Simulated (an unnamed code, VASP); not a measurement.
**TaN: VASP beside the unnamed code**

INCAR

```
SYSTEM = TaN
ALGO = Normal ; EDIFF = 1E-6
ENCUT = 700 ; GGA = PE
GGA_COMPAT = .FALSE. ; ISIF = 2
ISMEAR = 0 ; LASPH = .TRUE.
LCHARG = .FALSE. ; LREAL = .FALSE.
LWAVE = .FALSE. ; NBANDS = 26
NELM = 120 ; PREC = Accurate
SIGMA = 0.1
```

The input KPOINTS:

```
k-points
0
G
  18 18 8
  0 0 0
```

Contents of POSCAR:

```
TaN
1.0
    3.1518925591      0.0000000000      0.0000000000
   -1.5759462796      2.7296190262      0.0000000000
    0.0000000000      0.0000000000      6.1049970105
Ta N
2 2
Direct
    0.3333333333      0.6666666667      0.0305473924
    0.6666666667      0.3333333333      0.5305473924
    0.3333333333      0.6666666667      0.3544526076
    0.6666666667      0.3333333333      0.8544526076
```

Input for the unnamed code:

```yaml
crystal:
  lattice:
    - [3.1518925591, 0.0, 0.0]
    - [-1.5759462796, 2.7296190262, 0.0]
    - [0.0, 0.0, 6.1049970105]
  atoms:
    - { symbol: Ta, position: [0.3333333333, 0.6666666667, 0.0305473924] }
    - { symbol: Ta, position: [0.6666666667, 0.3333333333, 0.5305473924] }
    - { symbol: "N", position: [0.3333333333, 0.6666666667, 0.3544526076] }
    - { symbol: "N", position: [0.6666666667, 0.3333333333, 0.8544526076] }
basis:
  ecutwfc: 420
kpoints:
  mp_grid: { grid: [18, 18, 8] }
  band_path:
    path:
      - [[0.0, 0.0, 0.0], [0.5, 0.0, 0.0], [0.33333333, 0.33333333, 0.0], [0.0, 0.0, 0.0], [0.0, 0.0, 0.5], [0.5, 0.0, 0.5], [0.33333333, 0.33333333, 0.5], [0.0, 0.0, 0.5]]
      - [[0.5, 0.0, 0.5], [0.5, 0.0, 0.0]]
      - [[0.33333333, 0.33333333, 0.5], [0.33333333, 0.33333333, 0.0]]
    npoints: 14
hamiltonian:
  xc: pbe
scf:
  occupations: { method: gaussian, width: 0.1 }
  n_extra_bands: 10
output:
  forces: true
  stress: true
  eigenvalues: true
  populations: true
  dos: { projected: true, de: 0.02, nscf_kmesh: { grid: [27, 27, 12] } }
  bader: true
```

Alike in both runs: task single point; functional PBE; k mesh 18 × 18 × 8; occupations gaussian, width 0.1 eV; no spin polarisation.

```csv
,VASP,unnamed code
version,VASP 6.6.1,unnamed code
potentials or method,"VASP PAW PBE potentials, release 64 (Ta_sv_GW, N)","scalar-relativistic, plane waves, PAW"
plane-wave cutoff (eV),700,420
valence electrons in the cell,36,36
```

The unnamed code gave:

```
gap on the k mesh at the Fermi level (eV)                     : none
pressure (GPa)                                                : 0.0
traceless stress, the component that is largest in VASP (GPa) : 0.00
rms of the force components (eV/Å)                            : 0.002
```

Problem. What did VASP give for the same quantities?

Solution. gap on the k mesh at the Fermi level (eV): none; pressure (GPa): -0.1; traceless stress, the component that is largest in VASP (GPa): 0.17; rms of the force components (eV/Å): 0.006.

Atom by atom the forces differ by 0.004 eV/Å (rms over components). A gap of «none» marks a metal or a gap that the smearing closes.

Spin-orbit coupling is off throughout.

Time and hardware:

|  | VASP | unnamed code |
| --- | --- | --- |
| wall time | not given | 55 s |
| run on | 1 core | 1 thread |
| processor | AMD EPYC 7R13 (Zen 3) | AMD EPYC 9R45 (Zen 5) |
| launch command | `mpirun -np 1 vasp_std > vasp.out` | `dft run input.yaml --threads 1 --pin off --max-ram 2560MiB --backend cpu --events-out ev --progress --plain --runs-dir out` |

Each run was timed once on a host shared with other jobs, which can slow it. A run may also have computed things that aren't shown. The unnamed code was a development build. These times show the scale of the cost.
